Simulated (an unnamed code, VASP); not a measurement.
Pd in VASP and in the unnamed code

```
Pd
1.0
     0.00000    1.94555    1.94555
     1.94555    0.00000    1.94555
     1.94555    1.94555    0.00000
Pd
1
Direct
  0.00000 0.00000 0.00000
```

Alike in both runs: task single point; functional LDA; k mesh 23 × 23 × 23; occupations fermi-dirac, width 0.05 eV; collinear spin.

|  | VASP | unnamed code |
| --- | --- | --- |
| version | VASP 6.6.1 | unnamed code |
| potentials or method | VASP PAW LDA potentials, release 64 (Pd) | plane waves (420 eV) with PAW, scalar-relativistic |
| plane-wave cutoff (eV) | 520 | 420 |
| valence electrons in the cell | 10 | 18 |

```csv
,VASP,unnamed code,unnamed code less VASP
pressure (GPa),-8.0,-8.2,-0.24
net moment per atom (μB),0.00,0.00,-0.001
```

The unnamed code warns that its potentials were made for another functional, while VASP's fit it. LDA's correlation is that of Perdew and Zunger in VASP and of Perdew and Wang (1992) in the unnamed code. VASP's potentials hold 10 valence electrons a cell and the unnamed code's 18, so a difference there can come from the potentials and not from the codes. The unnamed code's warnings: seeded moment not kept.
